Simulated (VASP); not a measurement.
Set up this calculation in VASP 6.6.1, as the native input.

```yaml
Task: single point
Functional: PBE
Potentials_or_basis: VASP PAW PBE potentials, release 64 (Sm_3, O), 4f in core
Cutoff: 600 eV
k_mesh: 6 × 6 × 6
Occupations: gaussian, width 0.1 eV
Spin: no spin polarisation
Dipole_correction: no
Mended: yes
Further_INCAR_settings: ALGO = Normal; EDIFF = 1e-06; NBANDS = 22
```

The structure of SmO3 lies in POSCAR:

```
SmO3
1.0
   -2.4395013600      2.4395013600      2.4395013600
    2.4395013600     -2.4395013600      2.4395013600
    2.4395013600      2.4395013600     -2.4395013600
Sm O
1 3
Direct
    0.0000000000      0.0000000000      0.0000000000
    0.0000000000      0.5000000000      0.5000000000
    0.5000000000      0.0000000000      0.5000000000
    0.5000000000      0.5000000000      0.0000000000
```

The cell was built from a structure type or drawn by symmetry, and may not be a known phase.

These files were run (other wordings do the same):

INCAR

```
SYSTEM = SmO3
PREC = Accurate
ENCUT = 600
EDIFF = 1E-6
ISMEAR = 0
SIGMA = 0.1
LREAL = .False.
LASPH = .True.
NELM = 200
ALGO = Normal
ISIF = 2
LWAVE = .False.
LCHARG = .False.
GGA = PE
NBANDS = 22
GGA_COMPAT = .False.
LMAXMIX = 6
```

KPOINTS

```
regular mesh
0
Gamma
  6 6 6
  0 0 0
```

Potentials or basis: VASP PAW PBE potentials, release 64 (Sm_3, O), 4f in core.

Command:

```console
$ cat potpaw_PBE.64/Sm_3/POTCAR potpaw_PBE.64/O/POTCAR > POTCAR
$ mpirun -np 1 vasp_std > vasp.out
```

Results of the run:

```
Pressure               : -12.6 GPa
Band gap on the k mesh : zero (an odd number of electrons rules out a gap without spin polarisation)
```

Caveat: the cell stands under tension; spin-orbit coupling is left out, which moves the levels of the heavy elements; the 4f electrons are frozen in the core, so they carry no moment and show no levels; an odd number of electrons without spin polarisation forces a metal; a magnetic or distorted state may lie lower; the run has no spin polarisation.

Wall time 17 s on 1 thread of AMD EPYC 9R45 96-Core Processor (Zen 5), on a shared host, peak memory 0.18 GiB.
